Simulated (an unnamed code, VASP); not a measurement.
## One calculation of NbSi, two programs

```
Nb Si
1.0
     3.15644    0.00000    0.00000
     0.00000    3.15644    0.00000
     0.00000    0.00000    3.15644
Nb Si
1 1
Direct
  0.00000 0.00000 0.00000
  0.50000 0.50000 0.50000
```

Alike in both runs: task relaxation of cell and atoms; functional r2SCAN; k mesh 8 × 8 × 8; occupations fermi-dirac, width 0.05 eV; no spin polarisation; Hubbard terms Nb d U = 3.0 eV.

```csv
,VASP,unnamed code
version,VASP 6.6.1,unnamed code
potentials or method,"VASP PAW PBE potentials, release 64 (Nb_sv, Si)",unnamed-code PAW
plane-wave cutoff (eV),600,500
valence electrons in the cell,17,17
```

```csv
,VASP,unnamed code,unnamed code less VASP
"gap on the k mesh at the Fermi level, each at its own relaxed structure (eV)",none,none,-
relaxed volume (Å³/atom),15.97,15.69,-0.287
relaxed length of the cell vector where the two differ most in proportion (Å),3.173,3.154,-0.0191
```

VASP's potentials were made for PBE, not for r2SCAN. The programs project onto different local orbitals, so the same U acts differently, and such runs can settle in different states. A gap of «none» marks a metal or a gap that the smearing closes.

Noted on the unnamed code's run: the plane-wave basis is chosen anew once the cell has moved, so the energies of steps on either side of that aren't comparable.

How long it took:

|  | VASP | unnamed code |
| --- | --- | --- |
| wall time | not given | 4.8 s |
| run on | 1 core | 2 threads |
| processor | Intel Xeon Platinum 8488C (Sapphire Rapids) | Arm Neoverse V2 |
| launch command | `mpirun -np 1 vasp_std > vasp.out` | `dft run input.yaml --threads 2 --pin off --max-ram 5632MiB --backend cpu --events-out ev --progress --plain --runs-dir out` |

Each run was timed once on a shared host, so it is rough. The unnamed code's time covers its whole relaxation, of 4 steps. The unnamed code was a development build. These times show the scale of the cost.
